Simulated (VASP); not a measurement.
# Sb2Se3 (Pnma) in VASP: single point with PBE

Aim: the single point of Sb2Se3 with PBE.

All numbers are computed with VASP 6.6.1; they aren't measurements. Logs are shortened: lines on timing, memory, paths and dates and some standing lists are left out, and cuts for length are marked.

## Step 1: The cell of the first run

Symmetry: Pnma, No. 62, orthorhombic system. Conventional cell: a = 11.770 Å, b = 3.962 Å, c = 11.620 Å, α = 90.00°, β = 90.00°, γ = 90.00°. Sb (site symmetry m) has 7 Se at 2.71 to 3.66 Å within 3.7 Å. Within 3.5 Å of Sb (site symmetry m) lie 7 Se at 2.63 to 3.45 Å. Se (site symmetry m) has 5 Sb at 2.63 to 3.18 Å within 3.5 Å. Se (site symmetry m) has 5 Sb at 2.71 to 3.45 Å and 8 Se at 3.42 to 3.96 Å within 4.0 Å. Se (site symmetry m) has 4 Sb at 2.71 to 3.66 Å and 9 Se at 3.42 to 3.96 Å within 4.0 Å.

## Step 2: Single point, PBE

Input file INCAR:

```
SYSTEM = Sb2Se3
PREC = Accurate
ENCUT = 520
EDIFF = 1E-6
ISMEAR = -1
SIGMA = 0.02
LREAL = Auto
LASPH = .TRUE.
NELM = 80
ALGO = Normal
ISIF = 2
LWAVE = .FALSE.
LCHARG = .FALSE.
GGA = PE
NBANDS = 72
```

Input file KPOINTS:

```
regular mesh
0
G
  3 7 3
  0 0 0
```

Input file POSCAR:

```
Sb2Se3
1.0
   11.7700000000      0.0000000000      0.0000000000
    0.0000000000      3.9620000000      0.0000000000
    0.0000000000      0.0000000000     11.6200000000
Sb Se
8 12
Direct
    0.0255713832      0.2500000000      0.3283515962
    0.9744286168      0.7500000000      0.6716484038
    0.4744286168      0.7500000000      0.8283515962
    0.5255713832      0.2500000000      0.1716484038
    0.1487816596      0.7500000000      0.0390513175
    0.8512183404      0.2500000000      0.9609486825
    0.3512183404      0.2500000000      0.5390513175
    0.6487816596      0.7500000000      0.4609486825
    0.0553799225      0.2500000000      0.8689416151
    0.9446200775      0.7500000000      0.1310583849
    0.4446200775      0.7500000000      0.3689416151
    0.5553799225      0.2500000000      0.6310583849
    0.1289032047      0.7500000000      0.4474976074
    0.8710967953      0.2500000000      0.5525023926
    0.3710967953      0.2500000000      0.9474976074
    0.6289032047      0.7500000000      0.0525023926
    0.2151607997      0.2500000000      0.1957504168
    0.7848392003      0.7500000000      0.8042495832
    0.2848392003      0.7500000000      0.6957504168
    0.7151607997      0.2500000000      0.3042495832
```

Potentials or basis: VASP PAW PBE potentials, release 64 (Sb, Se).

Started as:

```sh
$ cat potpaw_PBE.64/Sb/POTCAR potpaw_PBE.64/Se/POTCAR > POTCAR
$ mpirun -np 1 vasp_std > vasp.out
```

OUTCAR:

```text
SYSTEM = Sb2Se3
   PREC = Accurate
   ENCUT = 520
   EDIFF = 1E-6
   ISMEAR = -1
   LREAL = Auto
   LASPH = .TRUE.
   NELM = 80
   ISIF = 2
   GGA = PE

 ion  position               nearest neighbor table
   1  0.026  0.250  0.328-  13 2.71  13 2.71  17 2.71  10 3.18  10 3.18  14 3.18
   2  0.974  0.750  0.672-  14 2.71  14 2.71  18 2.71   9 3.18   9 3.18  13 3.18
   3  0.474  0.750  0.828-  15 2.71  15 2.71  19 2.71  12 3.18  12 3.18  16 3.18
   4  0.526  0.250  0.172-  16 2.71  16 2.71  20 2.71  11 3.18  11 3.18  15 3.18
   5  0.149  0.750  0.039-  10 2.63  17 2.80  17 2.80   9 3.01   9 3.01
   6  0.851  0.250  0.961-   9 2.63  18 2.80  18 2.80  10 3.01  10 3.01
   7  0.351  0.250  0.539-  12 2.63  19 2.80  19 2.80  11 3.01  11 3.01
   8  0.649  0.750  0.461-  11 2.63  20 2.80  20 2.80  12 3.01  12 3.01
   9  0.055  0.250  0.869-   6 2.63   5 3.01   5 3.01   2 3.18   2 3.18
  10  0.945  0.750  0.131-   5 2.63   6 3.01   6 3.01   1 3.18   1 3.18
  11  0.445  0.750  0.369-   8 2.63   7 3.01   7 3.01   4 3.18   4 3.18
  12  0.555  0.250  0.631-   7 2.63   8 3.01   8 3.01   3 3.18   3 3.18
  13  0.129  0.750  0.447-   1 2.71   1 2.71   2 3.18
  14  0.871  0.250  0.553-   2 2.71   2 2.71   1 3.18
  15  0.371  0.250  0.947-   3 2.71   3 2.71   4 3.18
  16  0.629  0.750  0.053-   4 2.71   4 2.71   3 3.18
  17  0.215  0.250  0.196-   1 2.71   5 2.80   5 2.80
  18  0.785  0.750  0.804-   2 2.71   6 2.80   6 2.80
  19  0.285  0.750  0.696-   3 2.71   7 2.80   7 2.80
  20  0.715  0.250  0.304-   4 2.71   8 2.80   8 2.80

  LATTYP: Found a simple orthorhombic cell.
 ALAT       =     3.9620000000
 B/A-ratio  =     2.9328621908
 C/A-ratio  =     2.9707218576

  Lattice vectors:

 A1 = (   0.0000000000,   3.9620000000,   0.0000000000)
 A2 = (   0.0000000000,   0.0000000000,  11.6200000000)
 A3 = (  11.7700000000,   0.0000000000,   0.0000000000)

Analysis of symmetry for initial positions (statically):
=====================================================================
 Subroutine PRICEL returns:
 Original cell was already a primitive cell.

 Routine SETGRP: Setting up the symmetry group for a
 simple orthorhombic supercell.

 Subroutine GETGRP returns: Found  8 space group operations
 (whereof  2 operations were pure point group operations)
 out of a pool of  8 trial point group operations.

The static configuration has the point symmetry S_2 .
 The point group associated with its full space group is D_2h.

Analysis of symmetry for dynamics (positions and initial velocities):
=====================================================================
 Subroutine PRICEL returns:
 Original cell was already a primitive cell.

 Routine SETGRP: Setting up the symmetry group for a
 simple orthorhombic supercell.

 Subroutine GETGRP returns: Found  8 space group operations
 (whereof  2 operations were pure point group operations)
 out of a pool of  8 trial point group operations.

The dynamic configuration has the point symmetry S_2 .
 The point group associated with its full space group is D_2h.

 Subroutine INISYM returns: Found  8 space group operations
 (whereof  2 operations are pure point group operations),
 and found     1 'primitive' translations

----------------------------------------------------------------------------------------

                                     Primitive cell

  volume of cell :     541.8724

  direct lattice vectors                    reciprocal lattice vectors
    11.770000000  0.000000000  0.000000000     0.084961767  0.000000000  0.000000000
     0.000000000  3.962000000  0.000000000     0.000000000  0.252397779  0.000000000
     0.000000000  0.000000000 11.620000000     0.000000000  0.000000000  0.086058520

  length of vectors
    11.770000000  3.962000000 11.620000000     0.084961767  0.252397779  0.086058520

  position of ions in fractional coordinates (direct lattice)
     0.025571383  0.250000000  0.328351596
     0.974428617  0.750000000  0.671648404
     0.474428617  0.750000000  0.828351596
     0.525571383  0.250000000  0.171648404
     0.148781660  0.750000000  0.039051317
     0.851218340  0.250000000  0.960948683
[... 12 lines left out ...]
     0.284839200  0.750000000  0.695750417
     0.715160800  0.250000000  0.304249583

  ion indices of the primitive-cell ions
   primitive index   ion index
                 1           1
                 2           2
                 3           3
                 4           4
                 5           5
                 6           6
[... 12 lines left out ...]
                19          19
                20          20

----------------------------------------------------------------------------------------

 KPOINTS: regular mesh

Automatic generation of k-mesh.
 Grid dimensions read from file:
 generate k-points for:    3    7    3

 Generating k-lattice:

  Cartesian coordinates                     Fractional coordinates (reciprocal lattice)
     0.028320589  0.000000000  0.000000000     0.333333333  0.000000000  0.000000000
     0.000000000  0.036056826  0.000000000     0.000000000  0.142857143  0.000000000
     0.000000000  0.000000000  0.028686173     0.000000000  0.000000000  0.333333333

  Length of vectors
     0.028320589  0.036056826  0.028686173

  Shift w.r.t. Gamma in fractional coordinates (k-lattice)
     0.000000000  0.000000000  0.000000000

 Subroutine IBZKPT returns following result:
 ===========================================

 Found     16 irreducible k-points:

 Following reciprocal coordinates:
            Coordinates               Weight
  0.000000  0.000000  0.000000      1.000000
  0.333333  0.000000  0.000000      2.000000
  0.000000  0.142857  0.000000      2.000000
  0.333333  0.142857  0.000000      4.000000
  0.000000  0.285714  0.000000      2.000000
  0.333333  0.285714  0.000000      4.000000
[... 8 lines left out ...]
  0.000000  0.428571  0.333333      4.000000
  0.333333  0.428571  0.333333      8.000000
   k-points           NKPTS =     16   k-points in BZ     NKDIM =     16   number of bands    NBANDS=     72
   number of dos      NEDOS =    301   number of ions     NIONS =     20
   total plane-waves  NPLWV = 243000
   dimension x,y,z NGX =    90 NGY =   30 NGZ =   90
   dimension x,y,z NGXF=   180 NGYF=   60 NGZF=  180
   ions per type =               8  12
   NGX,Y,Z   is equivalent  to a cutoff of  12.71, 12.59, 12.88 a.u.
   NGXF,Y,Z  is equivalent  to a cutoff of  25.42, 25.18, 25.75 a.u.
 SYSTEM =  Sb2Se3
   PREC   = accura    normal or accurate (medium, high low for compatibility)
   ISTART =      0    job   : 0-new  1-cont  2-samecut
   ICHARG =      2    charge: 1-file 2-atom 10-const
   ISPIN  =      1    spin polarized calculation?
   LNONCOLLINEAR =      F non collinear calculations
   LSORBIT =      F    spin-orbit coupling
   LASPH  =      T    aspherical Exc in radial PAW
   ENCUT  =  520.0 eV  38.22 Ry    6.18 a.u.  21.88  7.37 21.61*2*pi/ulx,y,z
   NELM   =     80;   NELMIN=  2; NELMDL= -5     # of ELM steps
   EDIFF  = 0.1E-05   stopping-criterion for ELM
   LREAL  =      T    real-space projection
   EDIFFG = 0.1E-04   stopping-criterion for IOM
   NSW    =      0    number of steps for IOM
   IBRION =     -1    ionic relax: 0-MD 1-quasi-New 2-CG
   NFREE  =      0    steps in history (QN), initial steepest desc. (CG)
   ISIF   =      2    stress and relaxation
   ISYM   =      2    0-nonsym 1-usesym 2-fastsym
   POTIM  = 0.5000    time-step for ionic-motion
   TEBEG  =    0.0;   TEEND  =   0.0 temperature during run
   PSTRESS=    0.0 pullay stress
   NELECT =     112.0000    total number of electrons
   NUPDOWN=      -1.0000    fix difference up-down
   EMIN   =  10.00;   EMAX   =-10.00  energy-range for DOS
   EFERMI =   0.00;   METHOD = LEGACY
   ISMEAR =    -1;   SIGMA  =   0.02  broadening in eV -4-tet -1-fermi 0-gaus
   EFERMI_NEDOS =   21; number of points for ismear=-14 and -15
   IALGO  =     38    algorithm
   IMIX   =      4    mixing-type and parameters
     AMIX     =   0.40;   BMIX     =  1.00
     AMIX_MAG =   1.60;   BMIX_MAG =  1.00
  volume/ion in A,a.u.               =      27.09       182.84
  Fermi-wavevector in a.u.,A,eV,Ry     =   0.967940  1.829142 12.747408  0.936908
  Thomas-Fermi vector in A             =   2.097868
   LORBIT       =      0    0 simple, 1 ext, 2 COOP (PROOUT), +10 PAW based schemes
   GGA     = PE    functional components
   LHFCALC =     F    Hartree Fock is set to
   AEXX    =    0.0000 exact exchange contribution
   IVDW    =     0    specifies the selected vdW correction
   LEPSILON=     F    determine dielectric tensor
   LRPA    =     F    only Hartree local field effects (RPA)
 non-spin polarized calculation
  energy-cutoff  :      520.00
  volume of cell :      541.87
 maximum number of plane-waves:     14628
 NGX is ok and might be reduce to    90

 number of electron     111.9999987 magnetization

 Free energy of the ion-electron system (eV)
  ---------------------------------------------------
  ext. energy  EPLUGINS =         0.00000000
  ---------------------------------------------------
  free energy    TOTEN  =       -80.14494590 eV

  energy without entropy =      -80.14494590  energy(sigma->0) =      -80.14494590

 E-fermi :   5.1028     XC(G=0):  -9.3679

 val. band max:        4.6663255365   @ k =   0.3333   0.0000   0.0000
 cond. band min:       5.5848154490   @ k =   0.0000   0.0000   0.3333
 fundamental gap:      0.9184899125
 Fermi energy:         5.1028351507

 k-point     1 :       0.0000    0.0000    0.0000
  band No.  band energies     occupation
      1      -9.4953      2.00000
      2      -9.1390      2.00000
      3      -8.8769      2.00000
      4      -8.7664      2.00000
      5      -8.7275      2.00000
      6      -8.4504      2.00000
[... 60 lines left out ...]
     67       7.1863      0.00000
     68       7.3184      0.00000

 k-point     2 :       0.3333    0.0000    0.0000
  band No.  band energies     occupation
      1      -9.4334      2.00000
      2      -9.2712      2.00000
      3      -8.8103      2.00000
      4      -8.7638      2.00000
      5      -8.6699      2.00000
      6      -8.5534      2.00000
[... 60 lines left out ...]
     67       7.1848      0.00000
     68       7.2398      0.00000

 k-point     3 :       0.0000    0.1429    0.0000
  band No.  band energies     occupation
      1      -9.3571      2.00000
      2      -9.0098      2.00000
      3      -8.7566      2.00000
      4      -8.6506      2.00000
      5      -8.6024      2.00000
      6      -8.3439      2.00000
[... 912 lines left out ...]
     67       7.5828      0.00000
     68       7.6945      0.00000

 k-point    16 :       0.3333    0.4286    0.3333
  band No.  band energies     occupation
      1      -8.3174      2.00000
      2      -8.2434      2.00000
      3      -8.1058      2.00000
      4      -8.0680      2.00000
      5      -7.8104      2.00000
      6      -7.7912      2.00000
[... 60 lines left out ...]
     67       7.5453      0.00000
     68       7.6406      0.00000
 [bands above 68 left out]

------------------------ aborting loop because EDIFF is reached ----------------------------------------

  FORCE on cell =-STRESS in cart. coord.  units (eV):
  Direction    XX          YY          ZZ          XY          YZ          ZX
  --------------------------------------------------------------------------------------
  -------------------------------------------------------------------------------------
  Total        6.7066118      7.6483609      4.3022988      0.0000000      0.0000000      0.0000000
  in kB       19.8297249     22.6142344     12.7207902      0.0000000      0.0000000      0.0000000
  external PRESSURE =      18.3882498 kB  Pullay stress =       0.0000000 kB

 VOLUME and BASIS-vectors are now :
 -----------------------------------------------------------------------------
  energy-cutoff  :      520.00
  volume of cell :      541.87
      direct lattice vectors                 reciprocal lattice vectors
    11.770000000  0.000000000  0.000000000     0.084961767  0.000000000  0.000000000
     0.000000000  3.962000000  0.000000000     0.000000000  0.252397779  0.000000000
     0.000000000  0.000000000 11.620000000     0.000000000  0.000000000  0.086058520

 POSITION                                       TOTAL-FORCE (eV/Angst)
 -----------------------------------------------------------------------------------
      0.30098      0.99050      3.81545        -0.033573     -0.000000     -0.024698
     11.46902      2.97150      7.80455         0.033573      0.000000      0.024698
      5.58402      2.97150      9.62545         0.033573      0.000000     -0.024698
      6.18598      0.99050      1.99455        -0.033573      0.000000      0.024698
      1.75116      2.97150      0.45378         0.008189     -0.000000     -0.025134
     10.01884      0.99050     11.16622        -0.008189      0.000000      0.025134
[... 12 lines left out ...]
      3.35256      2.97150      8.08462        -0.011081      0.000000      0.013334
      8.41744      0.99050      3.53538         0.011081      0.000000     -0.013334
 -----------------------------------------------------------------------------------
    total drift:                                0.000000     -0.000000     -0.000000

  FREE ENERGIE OF THE ION-ELECTRON SYSTEM (eV)
  ---------------------------------------------------
  free  energy   TOTEN  =       -80.1449458971 eV

  energy  without entropy=      -80.1449458971  energy(sigma->0) =      -80.14494590
```

Wall time 35 min (1 thread of Intel Xeon 8259CL, shared host); peak memory 0.74 GiB.

Results:

- Free energy: -80.1449 eV
- Pressure: 1.8 GPa
- Largest force: 0.042 eV/Å
- Band gap on the k mesh: 0.92 eV (least direct gap 1.00 eV)

Forces in eV/Å, atoms in the order of the input:
```
Sb  -0.034  0.000 -0.025
Sb   0.034  0.000  0.025
Sb   0.034  0.000 -0.025
Sb  -0.034  0.000  0.025
Sb   0.008  0.000 -0.025
Sb  -0.008  0.000  0.025
Sb  -0.008  0.000 -0.025
Sb   0.008  0.000  0.025
Se   0.015  0.000 -0.012
Se  -0.015  0.000  0.012
Se  -0.015  0.000 -0.012
Se   0.015  0.000  0.012
Se   0.031  0.000  0.013
Se  -0.031  0.000 -0.013
Se  -0.031  0.000  0.013
Se   0.031  0.000 -0.013
Se   0.011  0.000  0.013
Se  -0.011  0.000 -0.013
Se  -0.011  0.000  0.013
Se   0.011  0.000 -0.013
```

Stress tensor (GPa, compression positive):
```
1.98 0.00 0.00
0.00 2.26 0.00
0.00 0.00 1.27
```

Caveat: spin-orbit coupling is left out, which moves the levels of the heavy elements. A k mesh can miss the band edges.
